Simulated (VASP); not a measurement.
Runs of VASP 6.6.1 on Al2O3. The structure is that of space group R-3c (No. 167), or close to it. The cells are those of the table. 

```tsv
cell	gap on the mesh (eV)	pressure (GPa)	largest force (eV/Å)
a = 5.026 Å, angles 59.6°, 10 atoms	5.65	-11.8	0.80
a = 5.314 Å, angles 53.2°, 10 atoms	6.40	(b)	0.22
a = 5.167 Å, angles 56.3°, 10 atoms	6.33	-12.3	0.16
a = 5.221 Å, angles 54.2°, 10 atoms	(a)	-6.3	0.15
a = 5.076 Å, angles 57.4°, 10 atoms	6.41	-6.9	0.37
a = 5.115 Å, angles 58.5°, 10 atoms	5.61	-17.1	0.51
```

Alike in all rows: task single point; level r2SCAN; potentials or basis VASP PAW PBE potentials, release 64 (Al, O); no spin polarisation; k mesh 6 × 6 × 6; cutoff (eV) 520; smearing gaussian 0.05 eV.

Task: Estimate the missing entries.

Result: (a) 6.81; (b) -11.2.

Caveats: the PAW data sets were made with another functional, which shifts forces and pressure a little; the stress differs along the axes, from -25 to 15 GPa (at least some runs); the stress differs along the axes, from -24 to -5 GPa (at least some runs); the stress differs along the axes, from -16 to -5 GPa (at least some runs); the stress differs along the axes, from -13 to -3 GPa (at least some runs); the stress differs along the axes, from -14 to 7 GPa (at least some runs); the stress differs along the axes, from -27 to 3 GPa (at least some runs).

A k mesh can miss the band edges.

Cost: 6 timed runs behind this (r2SCAN single point; inputs of 10 atoms) took 8.4 to 16 min of wall time each (median 12 min), on one MPI rank of virtual AMD Turin. Launch command: `mpirun -np 1 vasp_std > vasp.out`. The hosts were shared, so the times are rough.
